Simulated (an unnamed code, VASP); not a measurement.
One calculation of Ti, two programs

```xyz
2
Lattice="2.9500 0.0774 0.0000 -1.4079 2.5161 0.0000 0.0000 0.0000 4.6860" Properties=species:S:1:pos:R:3 pbc="T T T"
Ti    0.0447    1.7032    1.1715
Ti    1.4974    0.8903    3.5145
```

Change from the starting cell: strain +0.0525 x Voigt [0, 0, 0, 0, 0, 1], atoms carried along.

Alike in both runs: task single point; functional PBEsol; k mesh 18 × 18 × 10; occupations gaussian, width 0.15 eV; no spin polarisation.

|  | VASP | unnamed code |
| --- | --- | --- |
| version | VASP 6.6.1 | unnamed code |
| potentials or method | VASP PAW PBE potentials, release 64 (Ti_sv) | scalar-relativistic, plane waves, PAW |
| plane-wave cutoff (eV) | 520 | 420 |
| valence electrons in the cell | 24 | 24 |

```tsv
	VASP	unnamed code	unnamed code less VASP
gap on the k mesh at the Fermi level (eV)	none	none	-
pressure (GPa)	-6.2	-5.7	+0.44
traceless stress, the component that is largest in VASP (GPa)	-3.09	-3.11	-0.028
rms of the force components (eV/Å)	0.076	0.077	+0.0011
```

VASP's potentials were made for PBE, not for PBEsol. Atom by atom the forces differ by 0.001 eV/Å (rms over components). A gap of «none» marks a metal or a gap that the smearing closes.

Time and hardware:

- unnamed code: 62 s of wall time on 1 thread of an Intel Xeon at 2.5 GHz (Skylake/Cascade Lake), started by `dft run input.yaml --threads 1 --pin off --max-ram 2560MiB --backend cpu --events-out ev --progress --plain --runs-dir out`.

Each time is that of a single run on a host shared with other jobs, which can slow it. A time includes anything else that the run computed. The unnamed code was a development build.
